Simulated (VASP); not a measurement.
V, 2 atoms in the cell. Symmetry: Im-3m, No. 229, cubic system. Conventional cell: a = 3.040 Å, b = 3.040 Å, c = 3.040 Å, α = 90.00°, β = 90.00°, γ = 90.00°. Within 3.5 Å of V (site symmetry m-3m) lie 14 V at 2.63 to 3.04 Å. 

```yaml
Program: VASP 6.6.1
Task: single point
Functional: PBE
Potentials_or_basis: VASP PAW PBE potentials, release 64 (V_sv)
Cutoff: 500 eV
k_mesh: 10 × 10 × 10
Occupations: fermi-dirac, width 0.1 eV
Spin: collinear spin, ferromagnetic start
Starting_moments: "[3.0, 3.0] μB"
Dipole_correction: no
Further_INCAR_settings: ALGO = Normal; EDIFF = 1e-06; NBANDS = 24
```

Potentials or basis: VASP PAW PBE potentials, release 64 (V_sv).

The run is started by

```sh
$ cat potpaw_PBE.64/V_sv/POTCAR > POTCAR
$ mpirun -np 1 vasp_std > vasp.out
```

Hardware: 1 thread of Intel Xeon 8481C (shared host).

Q: Estimate the wall time of this run.

A: It took 46 s on 1 thread of Intel Xeon 8481C (shared host), peak memory 0.18 GiB. Counts: scf iterations 14, k points 56.
